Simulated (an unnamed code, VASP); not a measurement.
# SrMg2O3: VASP beside the unnamed code

The input POSCAR:

```
SrMg2O3
1.0
   -1.6658638070      1.6658638070      6.7790804358
    1.6658638070     -1.6658638070      6.7790804358
    1.6658638070      1.6658638070     -6.7790804358
Mg O Sr
2 3 1
Direct
    0.8252827387      0.8252827387      0.0000000000
    0.1747172613      0.1747172613      0.0000000000
    0.6787207081      0.6787207081      0.0000000000
    0.0000000000      0.0000000000      0.0000000000
    0.3212792919      0.3212792919      0.0000000000
    0.5000000000      0.5000000000      0.0000000000
```

The input INCAR.step1:

```
PREC = Accurate
ENCUT = 520
ISMEAR = 0
SIGMA = 0.01
LREAL = F
LASPH = T
NELM = 80
NBANDS = 25
GGA = PE
ALGO = Normal
EDIFF = 1E-4
LWAVE = T
LCHARG = F
```

File INCAR.step2:

```
PREC = Accurate
ENCUT = 520
EDIFF = 1E-7
ISMEAR = 0
SIGMA = 0.01
LREAL = F
LASPH = T
NELM = 80
ALGO = Normal
ISIF = 2
LWAVE = F
LCHARG = T
METAGGA = R2SCAN
LMIXTAU = T
LELF = T
LVHAR = T
NBANDS = 25
ISTART = 1
```

File KPOINTS:

```
Automatic mesh
0
Gamma
  8 8 8
```

Input for the unnamed code:

```yaml
crystal:
  lattice:
    - [-1.665863807, 1.665863807, 6.7790804358]
    - [1.665863807, -1.665863807, 6.7790804358]
    - [1.665863807, 1.665863807, -6.7790804358]
  atoms:
    - { symbol: Mg, position: [0.8252827387, 0.8252827387, 0.0] }
    - { symbol: O, position: [0.6787207081, 0.6787207081, 0.0] }
    - { symbol: Mg, position: [0.1747172613, 0.1747172613, 0.0] }
    - { symbol: O, position: [0.0, 0.0, 0.0] }
    - { symbol: Sr, position: [0.5, 0.5, 0.0] }
    - { symbol: O, position: [0.3212792919, 0.3212792919, 0.0] }
kpoints:
  mp_grid: { grid: [8, 8, 8] }
hamiltonian:
  xc: r2scan
scf:
  occupations: { method: fixed }
  n_extra_bands: 5
output:
  forces: true
  stress: true
  eigenvalues: true
```

Alike in both runs: task single point; functional r2SCAN; k mesh 8 × 8 × 8; no spin polarisation.

|  | VASP | unnamed code |
| --- | --- | --- |
| version | VASP 6.6.1 | unnamed code |
| potentials or method | VASP PAW PBE potentials, release 64 (Mg, O, Sr_sv) | plane waves, PAW |
| plane-wave cutoff (eV) | 520 | 500 |
| occupations | gaussian, width 0.01 eV | fixed |
| valence electrons in the cell | 32 | 48 |

|  | VASP | unnamed code | unnamed code less VASP |
| --- | --- | --- | --- |
| gap on the k mesh at the Fermi level (eV) | 3.16 | 3.19 | +0.022 |
| pressure (GPa) | 0.1 | 0.0 | -0.13 |
| rms of the force components (eV/Å) | 0.018 | 0.000 | -0.0174 |

VASP's potentials were made for PBE, not for r2SCAN. VASP's potentials hold 32 valence electrons a cell and the unnamed code's 48, so a difference there can come from the potentials and not from the codes.

Run times:

- unnamed code: 8.9 s of wall time on 2 threads of an Arm Neoverse V1, started by `dft run input.yaml --threads 2 --pin off --max-ram 3686MiB --backend cpu --events-out ev --progress --plain --runs-dir out`.

Each time is that of a single run on a host shared with other jobs, which can slow it. A run may also have computed things that aren't shown. The unnamed code was a development build.
